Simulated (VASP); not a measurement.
# Nb (Im-3m) in VASP: further runs, part 2 of 2

VASP 6.6.1. The steps go on from the part before.

## (4) Relaxation of cell and atoms, BLYP

This run uses another cell than the first one, of 17.98 Å³/atom.

The input, INCAR:

```
SYSTEM = Nb
PREC     = Accurate       ! precision mode
ENCUT    = 500            ! plane-wave cutoff, eV
EDIFF    = 1E-7           ! SCF threshold, eV
ISMEAR   = -1             ! smearing method
SIGMA    = 0.1            ! smearing width, eV
LREAL    = .FALSE.        ! projectors in reciprocal space
LASPH    = .TRUE.         ! aspherical terms in the spheres
NELM     = 120            ! most SCF steps
ALGO     = Normal         ! electronic algorithm
ISIF     = 3              ! what is computed and relaxed
LWAVE    = .FALSE.        ! write WAVECAR
LCHARG   = .FALSE.        ! write CHGCAR
GGA      = B5             ! functional
ALDAX    = 1.0          
AGGAX    = 1.0          
AGGAC    = 1.0          
ALDAC    = 0.0          
IBRION   = 2              ! ionic algorithm
NSW      = 80             ! ionic steps
EDIFFG   = -0.01          ! ionic threshold
GGA_COMPAT= .FALSE.      
NELMIN   = 4
```

The input, KPOINTS:

```
Automatic mesh
0
G
  13 13 13
  0 0 0
```

The input, POSCAR:

```
Nb
1.0
   -1.6502000000      1.6502000000      1.6502000000
    1.6502000000     -1.6502000000      1.6502000000
    1.6502000000      1.6502000000     -1.6502000000
Nb
1
Direct
    0.0000000000      0.0000000000      0.0000000000
```

Potentials or basis: VASP PAW PBE potentials, release 64 (Nb_sv).

Run with:

```
> cat potpaw_PBE.64/Nb_sv/POTCAR > POTCAR
> mpirun -np 1 vasp_std > vasp.out
```

OUTCAR:

```text
SYSTEM = Nb
   PREC = Accurate
   ENCUT = 500
   EDIFF = 1E-7
   ISMEAR = -1
   LREAL = .FALSE.
   LASPH = .TRUE.
   NELM = 120
   ISIF = 3
   GGA = B5
   IBRION = 2
   NSW = 80
   EDIFFG = -0.01
   NELMIN = 4

 ion  position               nearest neighbor table
   1  0.000  0.000  0.000-

  LATTYP: Found a body centered cubic cell.
 ALAT       =     3.3004000000

  Lattice vectors:

 A1 = (  -1.6502000000,   1.6502000000,   1.6502000000)
 A2 = (   1.6502000000,  -1.6502000000,   1.6502000000)
 A3 = (   1.6502000000,   1.6502000000,  -1.6502000000)

Analysis of symmetry for initial positions (statically):
=====================================================================
 Subroutine PRICEL returns:
 Original cell was already a primitive cell.

 Routine SETGRP: Setting up the symmetry group for a
 body centered cubic supercell.

 Subroutine GETGRP returns: Found 48 space group operations
 (whereof 48 operations were pure point group operations)
 out of a pool of 48 trial point group operations.

The static configuration has the point symmetry O_h .

Analysis of symmetry for dynamics (positions and initial velocities):
=====================================================================
 Subroutine PRICEL returns:
 Original cell was already a primitive cell.

 Routine SETGRP: Setting up the symmetry group for a
 body centered cubic supercell.

 Subroutine GETGRP returns: Found 48 space group operations
 (whereof 48 operations were pure point group operations)
 out of a pool of 48 trial point group operations.

The dynamic configuration has the point symmetry O_h .

 Subroutine INISYM returns: Found 48 space group operations
 (whereof 48 operations are pure point group operations),
 and found     1 'primitive' translations

----------------------------------------------------------------------------------------

                                     Primitive cell

  volume of cell :      17.9750

  direct lattice vectors                    reciprocal lattice vectors
    -1.650200000  1.650200000  1.650200000     0.000000000  0.302993577  0.302993577
     1.650200000 -1.650200000  1.650200000     0.302993577  0.000000000  0.302993577
     1.650200000  1.650200000 -1.650200000     0.302993577  0.302993577  0.000000000

  length of vectors
     2.858230243  2.858230243  2.858230243     0.428497625  0.428497625  0.428497625

  position of ions in fractional coordinates (direct lattice)
     0.000000000  0.000000000  0.000000000

  ion indices of the primitive-cell ions
   primitive index   ion index
                 1           1

----------------------------------------------------------------------------------------

 KPOINTS: Automatic mesh

Automatic generation of k-mesh.
 Grid dimensions read from file:
 generate k-points for:   13   13   13

 Generating k-lattice:

  Cartesian coordinates                     Fractional coordinates (reciprocal lattice)
     0.000000000  0.023307198  0.023307198     0.076923077  0.000000000  0.000000000
[... 42 lines left out ...]
   number of dos      NEDOS =    301   number of ions     NIONS =      1
   total plane-waves  NPLWV =  13824
   dimension x,y,z NGX =    24 NGY =   24 NGZ =   24
   dimension x,y,z NGXF=    48 NGYF=   48 NGZF=   48
   ions per type =               1
   NGX,Y,Z   is equivalent  to a cutoff of  13.96, 13.96, 13.96 a.u.
   NGXF,Y,Z  is equivalent  to a cutoff of  27.92, 27.92, 27.92 a.u.
 SYSTEM =  Nb
   PREC   = accura    normal or accurate (medium, high low for compatibility)
   ISTART =      0    job   : 0-new  1-cont  2-samecut
   ICHARG =      2    charge: 1-file 2-atom 10-const
   ISPIN  =      1    spin polarized calculation?
   LNONCOLLINEAR =      F non collinear calculations
   LSORBIT =      F    spin-orbit coupling
   LASPH  =      T    aspherical Exc in radial PAW
   ENCUT  =  500.0 eV  36.75 Ry    6.06 a.u.   5.21  5.21  5.21*2*pi/ulx,y,z
   NELM   =    120;   NELMIN=  4; NELMDL= -5     # of ELM steps
   EDIFF  = 0.1E-06   stopping-criterion for ELM
   LREAL  =      F    real-space projection
   EDIFFG = -.1E-01   stopping-criterion for IOM
   NSW    =     80    number of steps for IOM
   IBRION =      2    ionic relax: 0-MD 1-quasi-New 2-CG
   NFREE  =      1    steps in history (QN), initial steepest desc. (CG)
   ISIF   =      3    stress and relaxation
   ISYM   =      2    0-nonsym 1-usesym 2-fastsym
   POTIM  = 0.5000    time-step for ionic-motion
   TEBEG  =    0.0;   TEEND  =   0.0 temperature during run
   PSTRESS=    0.0 pullay stress
   NELECT =      13.0000    total number of electrons
   NUPDOWN=      -1.0000    fix difference up-down
   EMIN   =  10.00;   EMAX   =-10.00  energy-range for DOS
   EFERMI =   0.00;   METHOD = LEGACY
   ISMEAR =    -1;   SIGMA  =   0.10  broadening in eV -4-tet -1-fermi 0-gaus
   EFERMI_NEDOS =   21; number of points for ismear=-14 and -15
   IALGO  =     38    algorithm
   IMIX   =      4    mixing-type and parameters
     AMIX     =   0.40;   BMIX     =  1.00
     AMIX_MAG =   1.60;   BMIX_MAG =  1.00
  volume/ion in A,a.u.               =      17.98       121.30
  Fermi-wavevector in a.u.,A,eV,Ry     =   1.469488  2.776930 29.380351  2.159395
  Thomas-Fermi vector in A             =   2.584859
   LORBIT       =      0    0 simple, 1 ext, 2 COOP (PROOUT), +10 PAW based schemes
   GGA     = B5    functional components
   LHFCALC =     F    Hartree Fock is set to
   AEXX    =    0.0000 exact exchange contribution
   IVDW    =     0    specifies the selected vdW correction
   LEPSILON=     F    determine dielectric tensor
   LRPA    =     F    only Hartree local field effects (RPA)
 conjugate gradient relaxation of ions
 non-spin polarized calculation
  energy-cutoff  :      500.00
  volume of cell :       17.98
 maximum number of plane-waves:       470
 NGX is ok and might be reduce to    24

--------------------------------------- Ionic step        1  -------------------------------------------

 number of electron      13.0000000 magnetization

 Free energy of the ion-electron system (eV)
  ---------------------------------------------------
  ext. energy  EPLUGINS =         0.00000000
  ---------------------------------------------------
  free energy    TOTEN  =        -8.86465542 eV

  energy without entropy =       -8.82030933  energy(sigma->0) =       -8.84248238

------------------------ aborting loop because EDIFF is reached ----------------------------------------

  FORCE on cell =-STRESS in cart. coord.  units (eV):
  Direction    XX          YY          ZZ          XY          YZ          ZX
  --------------------------------------------------------------------------------------
  -------------------------------------------------------------------------------------
  Total        0.8616551      0.8616551      0.8616551     -0.0000000      0.0000000      0.0000000
  in kB       76.8023130     76.8023130     76.8023130     -0.0000000      0.0000000      0.0000000
  external PRESSURE =      76.8023130 kB  Pullay stress =       0.0000000 kB
[... 92 lines left out ...]
--------------------------------------- Ionic step        4  -------------------------------------------

 number of electron      12.9999999 magnetization

 Free energy of the ion-electron system (eV)
  ---------------------------------------------------
  ext. energy  EPLUGINS =         0.00000000
  ---------------------------------------------------
  free energy    TOTEN  =        -8.88369963 eV

  energy without entropy =       -8.83547905  energy(sigma->0) =       -8.85958934

 E-fermi :  11.1723     XC(G=0): -11.6669

 val. band max:       11.1294814937   @ k =  -0.1538   0.1538   0.0769
 cond. band min:      11.1771001965   @ k =   0.3846   0.2308   0.0000
 fundamental gap:      0.0476187028
 Fermi energy:        11.1723461950

 k-point     1 :       0.0000    0.0000    0.0000
  band No.  band energies     occupation
      1     -43.1626      2.00000
      2     -18.6623      2.00000
      3     -18.6623      2.00000
      4     -18.6623      2.00000
      5       5.4653      2.00000
      6      11.4330      0.13739
      7      11.4330      0.13739
      8      11.4330      0.13739
      9      14.2163      0.00000
     10      14.2163      0.00000
[... 287 lines left out ...]
 k-point    24 :       0.2308    0.0769    0.0769
  band No.  band energies     occupation
      1     -43.0118      2.00000
      2     -19.5111      2.00000
      3     -18.9212      2.00000
      4     -18.7287      2.00000
      5       8.1598      2.00000
      6       9.9642      1.99999
      7      10.6644      1.98763
      8      14.0192      0.00000
      9      14.5085      0.00000
     10      15.6096      0.00000

 [... further k-points ...]
[... 5 lines left out ...]
  --------------------------------------------------------------------------------------
  -------------------------------------------------------------------------------------
  Total       -0.0014945     -0.0014945     -0.0014945      0.0000000      0.0000000     -0.0000000
  in kB       -0.1273529     -0.1273529     -0.1273529      0.0000000      0.0000000     -0.0000000
  external PRESSURE =      -0.1273529 kB  Pullay stress =       0.0000000 kB
[... 16 lines left out ...]
  FREE ENERGIE OF THE ION-ELECTRON SYSTEM (eV)
  ---------------------------------------------------
  free  energy   TOTEN  =        -8.8836996334 eV

  energy  without entropy=       -8.8354790494  energy(sigma->0) =       -8.85958934

 reached required accuracy - stopping structural energy minimisation
```

It took 63 s on 1 thread of Intel Xeon 8481C, shared host; peak memory 0.15 GiB.

What came out:

```
Free energy                           : -8.8837 eV
Relaxed volume                        : 18.80 Å³/atom
Relaxed cell                          : a = 2.901 Å, b = 2.901 Å, c = 2.901 Å, α = 109.47°, β = 109.47°, γ = 109.47°
Space group after relaxing (to 0.1 Å) : Im-3m (No. 229)
Energy gained by relaxing             : 19.0 meV/atom
Ionic steps                           : 4
Pressure after relaxing               : 0.0 GPa
Band gap on the k mesh                : zero (an odd number of electrons rules out a gap without spin polarisation)
```

The path:
```tsv
step	energy change (eV)	largest force (eV/Å)	pressure (GPa)	volume (Å³)
1	0.0000	0.0000	7.68	17.98
2	0.0331	0.0000	-10.38	20.31
3	-0.0190	0.0000	-0.16	18.82
4	-0.0190	0.0000	-0.01	18.80
```

Final structure:
```
Nb
1.0
    -1.67511    1.67511    1.67511
     1.67511   -1.67511    1.67511
     1.67511    1.67511   -1.67511
Nb
1
Direct
  0.00000 0.00000 0.00000
```

Caveat: the PAW data sets were made with another functional, which shifts forces and pressure a little. Zero-point motion and thermal expansion aren't in these numbers.

## (5) The runs side by side

```csv
task,spin,cell,k mesh,gap on the mesh (eV),pressure (GPa),moment (μB)
single point,collinear,"a = 2.901 Å, angles 109.5°, 1 atom",7 × 7 × 7,none,0.7,0.00
single point,"non-collinear, zero start, SOC","a = 2.903 Å, angles 109.5°, 1 atom",13 × 13 × 13,-,-0.1,0.00
relaxation of cell and atoms,off,"relaxed from a = 2.858 Å, angles 109.5°, 1 atom",13 × 13 × 13,none,0.0,-
```

Alike in all rows: level BLYP; potentials or basis VASP PAW PBE potentials, release 64 (Nb_sv); cutoff (eV) 500; smearing fermi-dirac 0.1 eV.

Caveats: some runs use coarse meshes; the PAW data sets were made with another functional, which shifts forces and pressure a little.

Total energies depend on the potentials used, so only differences within one code and one set of settings carry meaning.

The gap in the log of VASP goes by the Fermi energy; the results here count the filled bands.